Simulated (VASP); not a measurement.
Here is a VASP 6.6.1 calculation.

File INCAR:

```
SYSTEM = SiC2
ALGO     = Normal         ! electronic algorithm
EDIFF    = 1E-6           ! SCF threshold, eV
ENCUT    = 600            ! plane-wave cutoff, eV
GGA      = PE             ! functional
GGA_COMPAT= .False.      
ISIF     = 2              ! what is computed and relaxed
ISMEAR   = 0              ! smearing method
LASPH    = .True.         ! aspherical terms in the spheres
LCHARG   = .False.        ! write CHGCAR
LREAL    = .False.        ! projectors in reciprocal space
LWAVE    = .False.        ! write WAVECAR
NBANDS   = 21             ! bands
NELM     = 120            ! most SCF steps
PREC     = Accurate       ! precision mode
SIGMA    = 0.1            ! smearing width, eV
```

File KPOINTS:

```
k-points
0
Gamma
  12 12 4
  0 0 0
```

The input POSCAR:

```
SiC2
1.0
    2.9360384380      0.0000000000      0.0000000000
   -1.4680192190      2.5426838738      0.0000000000
    0.0000000000      0.0000000000     13.9992257474
Si C
2 4
Direct
    0.6666666667      0.3333333333      0.8250122770
    0.6666666667      0.3333333333      0.1749877230
    0.3333333333      0.6666666667      0.8255171274
    0.3333333333      0.6666666667      0.1744828726
    0.3333333333      0.6666666667      0.5000000000
    0.6666666667      0.3333333333      0.5000000000
```

Potentials or basis: VASP PAW PBE potentials, release 64 (Si, C).

Run with:

```bash
$ cat potpaw_PBE.64/Si/POTCAR potpaw_PBE.64/C/POTCAR > POTCAR
$ mpirun -np 1 vasp_std > vasp.out
```

Q: What does it give for the pressure?

A: -0.1 GPa.

Q: Estimate the band gap on the k mesh.

A: Zero (filled and empty bands touch).

Stress tensor (GPa, compression positive):
```
-0.16  0.00  0.00
 0.00 -0.16  0.00
 0.00  0.00 -0.06
```

Caveat: semilocal functionals underestimate gaps, and a narrow one can read as zero.

The PBE single point behind this (6 atoms in its input) took 84 s of wall time on one MPI rank of Intel Xeon (Emerald Rapids). The host was shared with other jobs, which can slow a run.
